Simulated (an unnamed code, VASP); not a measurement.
## One calculation of Bi, two programs

```
Bi
1.0
     6.35125    0.00000    0.00000
     0.00000    6.35125    0.00000
     0.00000    0.00000    6.35125
Bi
8
Direct
  0.50000 0.50000 0.50000
  0.00000 0.00000 0.00000
  0.25000 0.00000 0.50000
  0.50000 0.25000 0.00000
  0.50000 0.75000 0.00000
  0.75000 0.00000 0.50000
  0.00000 0.50000 0.75000
  0.00000 0.50000 0.25000
```

Alike in both runs: functional r2SCAN; k mesh 6 × 6 × 6; occupations gaussian, width 0.1 eV; no spin polarisation.

The unnamed code relaxed the structure, and its values are those at the end. VASP's run is a single point on that final structure, the one shown.

|  | VASP | unnamed code |
| --- | --- | --- |
| version | VASP 6.6.1 | unnamed code |
| potentials or method | VASP PAW PBE potentials, release 64 (Bi_d) | scalar-relativistic, plane waves, PAW |
| plane-wave cutoff (eV) | 520 | 500 |
| valence electrons in the cell | 120 | 120 |

```tsv
	VASP	unnamed code	unnamed code less VASP
gap on the k mesh at the Fermi level (eV)	none	none	-
pressure (GPa)	0.0	0.0	+0.03
```

VASP's potentials were made for PBE, not for r2SCAN. A gap of «none» marks a metal or a gap that the smearing closes.

Neither program's run includes spin-orbit coupling.
